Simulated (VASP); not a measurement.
# Ta (Im-3m) in VASP: further runs

Runs on Ta. Level: PBEsol. Tasks: relaxation of cell and atoms, single point.

Program: VASP 6.6.1. These are calculated values, not measurements. Logs are shortened: lines on timing, memory, paths and dates and some standing lists are left out, and cuts for length are marked.

### Step 1. The cell of the first run

Symmetry: Im-3m, No. 229, cubic system. Conventional cell: a = 3.303 Å, b = 3.303 Å, c = 3.303 Å, α = 90.00°, β = 90.00°, γ = 90.00°. Ta (site symmetry m-3m) has 14 Ta at 2.86 to 3.30 Å within 3.8 Å.

### Step 2. Relaxation of cell and atoms, PBEsol

INCAR

```
SYSTEM = Ta
PREC = Accurate
ENCUT = 500
EDIFF = 1E-7
ISMEAR = 1
SIGMA = 0.1
LREAL = .False.
LASPH = .True.
NELM = 120
ALGO = Normal
ISIF = 3
LWAVE = .False.
LCHARG = .False.
GGA = PS
IBRION = 2
NSW = 80
EDIFFG = -0.01
GGA_COMPAT = .False.
NELMIN = 4
```

KPOINTS

```
Automatic mesh
0
Gamma
  20 20 20
  0 0 0
```

POSCAR

```
Ta
1.0
   -1.6512800000      1.6512800000      1.6512800000
    1.6512800000     -1.6512800000      1.6512800000
    1.6512800000      1.6512800000     -1.6512800000
Ta
1
Direct
    0.0000000000      0.0000000000      0.0000000000
```

Potentials or basis: VASP PAW PBE potentials, release 64 (Ta_pv).

On the command line:

```console
> cat potpaw_PBE.64/Ta_pv/POTCAR > POTCAR
> mpirun -np 1 vasp_std > vasp.out
```

OUTCAR:

```text
SYSTEM = Ta
   PREC = Accurate
   ENCUT = 500
   EDIFF = 1E-7
   ISMEAR = 1
   LREAL = .False.
   LASPH = .True.
   NELM = 120
   ISIF = 3
   GGA = PS
   IBRION = 2
   NSW = 80
   EDIFFG = -0.01
   NELMIN = 4

 ion  position               nearest neighbor table
   1  0.000  0.000  0.000-

  LATTYP: Found a body centered cubic cell.
 ALAT       =     3.3025600000

  Lattice vectors:

 A1 = (  -1.6512800000,   1.6512800000,   1.6512800000)
 A2 = (   1.6512800000,  -1.6512800000,   1.6512800000)
 A3 = (   1.6512800000,   1.6512800000,  -1.6512800000)

Analysis of symmetry for initial positions (statically):
=====================================================================
 Subroutine PRICEL returns:
 Original cell was already a primitive cell.

 Routine SETGRP: Setting up the symmetry group for a
 body centered cubic supercell.

 Subroutine GETGRP returns: Found 48 space group operations
 (whereof 48 operations were pure point group operations)
 out of a pool of 48 trial point group operations.

The static configuration has the point symmetry O_h .

Analysis of symmetry for dynamics (positions and initial velocities):
=====================================================================
 Subroutine PRICEL returns:
 Original cell was already a primitive cell.

 Routine SETGRP: Setting up the symmetry group for a
 body centered cubic supercell.

 Subroutine GETGRP returns: Found 48 space group operations
 (whereof 48 operations were pure point group operations)
 out of a pool of 48 trial point group operations.

The dynamic configuration has the point symmetry O_h .

 Subroutine INISYM returns: Found 48 space group operations
 (whereof 48 operations are pure point group operations),
 and found     1 'primitive' translations

----------------------------------------------------------------------------------------

                                     Primitive cell

  volume of cell :      18.0104

  direct lattice vectors                    reciprocal lattice vectors
    -1.651280000  1.651280000  1.651280000     0.000000000  0.302795407  0.302795407
     1.651280000 -1.651280000  1.651280000     0.302795407  0.000000000  0.302795407
     1.651280000  1.651280000 -1.651280000     0.302795407  0.302795407  0.000000000

  length of vectors
     2.860100858  2.860100858  2.860100858     0.428217371  0.428217371  0.428217371

  position of ions in fractional coordinates (direct lattice)
     0.000000000  0.000000000  0.000000000

  ion indices of the primitive-cell ions
   primitive index   ion index
                 1           1

----------------------------------------------------------------------------------------

 KPOINTS: Automatic mesh

Automatic generation of k-mesh.
 Grid dimensions read from file:
 generate k-points for:   20   20   20

 Generating k-lattice:

  Cartesian coordinates                     Fractional coordinates (reciprocal lattice)
     0.000000000  0.015139770  0.015139770     0.050000000  0.000000000  0.000000000
     0.015139770  0.000000000  0.015139770     0.000000000  0.050000000  0.000000000
     0.015139770  0.015139770  0.000000000     0.000000000  0.000000000  0.050000000

  Length of vectors
     0.021410869  0.021410869  0.021410869

  Shift w.r.t. Gamma in fractional coordinates (k-lattice)
     0.000000000  0.000000000  0.000000000

 Subroutine IBZKPT returns following result:
 ===========================================

 Found    256 irreducible k-points:

 Following reciprocal coordinates:
            Coordinates               Weight
  0.000000  0.000000  0.000000      1.000000
  0.050000  0.000000  0.000000     12.000000
  0.100000  0.000000  0.000000     12.000000
  0.150000  0.000000  0.000000     12.000000
  0.200000  0.000000  0.000000     12.000000
  0.250000  0.000000  0.000000     12.000000
[... 16 lines left out ...]
  0.200000  0.100000  0.000000     48.000000
  0.250000  0.100000  0.000000     48.000000
 [... further k-points ...]
   k-points           NKPTS =    256   k-points in BZ     NKDIM =    256   number of bands    NBANDS=      9
   number of dos      NEDOS =    301   number of ions     NIONS =      1
   total plane-waves  NPLWV =  13824
   dimension x,y,z NGX =    24 NGY =   24 NGZ =   24
   dimension x,y,z NGXF=    48 NGYF=   48 NGZF=   48
   ions per type =               1
   NGX,Y,Z   is equivalent  to a cutoff of  13.95, 13.95, 13.95 a.u.
   NGXF,Y,Z  is equivalent  to a cutoff of  27.90, 27.90, 27.90 a.u.
 SYSTEM =  Ta
   PREC   = accura    normal or accurate (medium, high low for compatibility)
   ISTART =      0    job   : 0-new  1-cont  2-samecut
   ICHARG =      2    charge: 1-file 2-atom 10-const
   ISPIN  =      1    spin polarized calculation?
   LNONCOLLINEAR =      F non collinear calculations
   LSORBIT =      F    spin-orbit coupling
   LASPH  =      T    aspherical Exc in radial PAW
   ENCUT  =  500.0 eV  36.75 Ry    6.06 a.u.   5.21  5.21  5.21*2*pi/ulx,y,z
   NELM   =    120;   NELMIN=  4; NELMDL= -5     # of ELM steps
   EDIFF  = 0.1E-06   stopping-criterion for ELM
   LREAL  =      F    real-space projection
   EDIFFG = -.1E-01   stopping-criterion for IOM
   NSW    =     80    number of steps for IOM
   IBRION =      2    ionic relax: 0-MD 1-quasi-New 2-CG
   NFREE  =      1    steps in history (QN), initial steepest desc. (CG)
   ISIF   =      3    stress and relaxation
   ISYM   =      2    0-nonsym 1-usesym 2-fastsym
   POTIM  = 0.5000    time-step for ionic-motion
   TEBEG  =    0.0;   TEEND  =   0.0 temperature during run
   PSTRESS=    0.0 pullay stress
   NELECT =      11.0000    total number of electrons
   NUPDOWN=      -1.0000    fix difference up-down
   EMIN   =  10.00;   EMAX   =-10.00  energy-range for DOS
   EFERMI =   0.00;   METHOD = LEGACY
   ISMEAR =     1;   SIGMA  =   0.10  broadening in eV -4-tet -1-fermi 0-gaus
   EFERMI_NEDOS =   21; number of points for ismear=-14 and -15
   IALGO  =     38    algorithm
   IMIX   =      4    mixing-type and parameters
     AMIX     =   0.40;   BMIX     =  1.00
     AMIX_MAG =   1.60;   BMIX_MAG =  1.00
  volume/ion in A,a.u.               =      18.01       121.54
  Fermi-wavevector in a.u.,A,eV,Ry     =   1.388988  2.624806 26.249534  1.929286
  Thomas-Fermi vector in A             =   2.513061
   LORBIT       =      0    0 simple, 1 ext, 2 COOP (PROOUT), +10 PAW based schemes
   GGA     = PS    functional components
   LHFCALC =     F    Hartree Fock is set to
   AEXX    =    0.0000 exact exchange contribution
   IVDW    =     0    specifies the selected vdW correction
   LEPSILON=     F    determine dielectric tensor
   LRPA    =     F    only Hartree local field effects (RPA)
 conjugate gradient relaxation of ions
 non-spin polarized calculation
 Methfessel and Paxton  Order N= 1 SIGMA  =   0.10
  energy-cutoff  :      500.00
  volume of cell :       18.01
 maximum number of plane-waves:       470
 NGX is ok and might be reduce to    24

--------------------------------------- Ionic step        1  -------------------------------------------

 number of electron      11.0000002 magnetization

 Free energy of the ion-electron system (eV)
  ---------------------------------------------------
  ext. energy  EPLUGINS =         0.00000000
  ---------------------------------------------------
  free energy    TOTEN  =       -12.54764816 eV

  energy without entropy =      -12.54739175  energy(sigma->0) =      -12.54756269

------------------------ aborting loop because EDIFF is reached ----------------------------------------

  FORCE on cell =-STRESS in cart. coord.  units (eV):
  Direction    XX          YY          ZZ          XY          YZ          ZX
  --------------------------------------------------------------------------------------
  -------------------------------------------------------------------------------------
  Total       -0.4139483     -0.4139483     -0.4139483     -0.0000000     -0.0000000     -0.0000000
  in kB      -36.8243042    -36.8243042    -36.8243042     -0.0000000     -0.0000000     -0.0000000
  external PRESSURE =     -36.8243042 kB  Pullay stress =       0.0000000 kB

 VOLUME and BASIS-vectors are now :
 -----------------------------------------------------------------------------
  energy-cutoff  :      500.00
  volume of cell :       18.01
      direct lattice vectors                 reciprocal lattice vectors
    -1.651280000  1.651280000  1.651280000     0.000000000  0.302795407  0.302795407
     1.651280000 -1.651280000  1.651280000     0.302795407  0.000000000  0.302795407
     1.651280000  1.651280000 -1.651280000     0.302795407  0.302795407  0.000000000
[... 36 lines left out ...]
 POSITION                                       TOTAL-FORCE (eV/Angst)
 -----------------------------------------------------------------------------------
      1.61830      1.61830      1.61830         0.000000     -0.000000      0.000000
 -----------------------------------------------------------------------------------
    total drift:                               -0.000000     -0.000000      0.000000

  FREE ENERGIE OF THE ION-ELECTRON SYSTEM (eV)
  ---------------------------------------------------
  free  energy   TOTEN  =       -12.5302437137 eV

  energy  without entropy=      -12.5306984119  energy(sigma->0) =      -12.53039528

--------------------------------------- Ionic step        3  -------------------------------------------

 number of electron      11.0000002 magnetization

 Free energy of the ion-electron system (eV)
  ---------------------------------------------------
  ext. energy  EPLUGINS =         0.00000000
  ---------------------------------------------------
  free energy    TOTEN  =       -12.55145030 eV

  energy without entropy =      -12.55134305  energy(sigma->0) =      -12.55141455

 E-fermi :   5.4338     XC(G=0): -12.8217

 val. band max:        5.4299817928   @ k =   0.3500   0.1500   0.1500
 cond. band min:       5.4369427820   @ k =  -0.2500   0.4000   0.1000
 fundamental gap:      0.0069609891
 Fermi energy:         5.4337966167

 k-point     1 :       0.0000    0.0000    0.0000
  band No.  band energies     occupation
      1     -27.4898      2.00000
      2     -27.4898      2.00000
      3     -27.4898      2.00000
      4      -2.5313      2.00000
      5       6.1846     -0.00000
      6       6.1846     -0.00000
      7       6.1846     -0.00000
      8       9.5202      0.00000
      9       9.5202      0.00000

 k-point     2 :       0.0500    0.0000    0.0000
  band No.  band energies     occupation
      1     -27.5234      2.00000
      2     -27.5000      2.00000
      3     -27.4900      2.00000
      4      -2.4161      2.00000
      5       6.1091     -0.00000
      6       6.1643     -0.00000
      7       6.2973     -0.00000
      8       9.3934      0.00000
      9       9.5201      0.00000
[... 253 lines left out ...]
 k-point    24 :       0.2500    0.1000    0.0000
  band No.  band energies     occupation
      1     -28.3467      2.00000
      2     -27.7711      2.00000
      3     -27.5391      2.00000
      4       0.7165      2.00000
      5       4.5267      2.00000
      6       5.0277      2.00000
      7       8.8018      0.00000
      8      10.1655      0.00000
      9      10.3958      0.00000

 [... further k-points ...]

------------------------ aborting loop because EDIFF is reached ----------------------------------------

  FORCE on cell =-STRESS in cart. coord.  units (eV):
  Direction    XX          YY          ZZ          XY          YZ          ZX
  --------------------------------------------------------------------------------------
  -------------------------------------------------------------------------------------
  Total       -0.0056766     -0.0056766     -0.0056766      0.0000000      0.0000000      0.0000000
  in kB       -0.5141560     -0.5141560     -0.5141560      0.0000000      0.0000000      0.0000000
  external PRESSURE =      -0.5141560 kB  Pullay stress =       0.0000000 kB

 VOLUME and BASIS-vectors are now :
 -----------------------------------------------------------------------------
  energy-cutoff  :      500.00
  volume of cell :       17.69
      direct lattice vectors                 reciprocal lattice vectors
    -1.641401365  1.641401365  1.641401365     0.000000000  0.304617756  0.304617756
     1.641401365 -1.641401365  1.641401365     0.304617756  0.000000000  0.304617756
     1.641401365  1.641401365 -1.641401365     0.304617756  0.304617756  0.000000000

 POSITION                                       TOTAL-FORCE (eV/Angst)
 -----------------------------------------------------------------------------------
      0.00000      0.00000      0.00000        -0.000000      0.000000     -0.000000
 -----------------------------------------------------------------------------------
    total drift:                               -0.000000      0.000000     -0.000000

  FREE ENERGIE OF THE ION-ELECTRON SYSTEM (eV)
  ---------------------------------------------------
  free  energy   TOTEN  =       -12.5514503040 eV

  energy  without entropy=      -12.5513430460  energy(sigma->0) =      -12.55141455

 reached required accuracy - stopping structural energy minimisation
```

Run time: 57 s. Hardware: 1 thread of Intel Xeon (Emerald Rapids), shared host; peak memory 0.18 GiB.

Results:

* Free energy: -12.5515 eV
* Relaxed volume: 17.69 Å³/atom
* Relaxed cell: a = 2.843 Å, b = 2.843 Å, c = 2.843 Å, α = 109.47°, β = 109.47°, γ = 109.47°
* Space group after relaxing (to 0.1 Å): Im-3m (No. 229)
* Energy gained by relaxing: 3.8 meV/atom
* Ionic steps: 3
* Pressure after relaxing: -0.1 GPa
* Band gap on the k mesh: zero (an odd number of electrons rules out a gap without spin polarisation)

The path:
| step | energy change (eV) | largest force (eV/Å) | pressure (GPa) | volume (Å³) |
| --- | --- | --- | --- | --- |
| 1 | 0.0000 | 0.0000 | -3.68 | 18.01 |
| 2 | 0.0174 | 0.0000 | 9.64 | 16.95 |
| 3 | -0.0038 | 0.0000 | -0.05 | 17.69 |

Final structure:
```
Ta
1.0
    -1.64140    1.64140    1.64140
     1.64140   -1.64140    1.64140
     1.64140    1.64140   -1.64140
Ta
1
Direct
  0.00000 0.00000 0.00000
```

Caveat: the PAW data sets were made with another functional, which shifts forces and pressure a little; spin-orbit coupling is left out, which moves the levels of the heavy elements.

(Continued in part 2 of 2.)
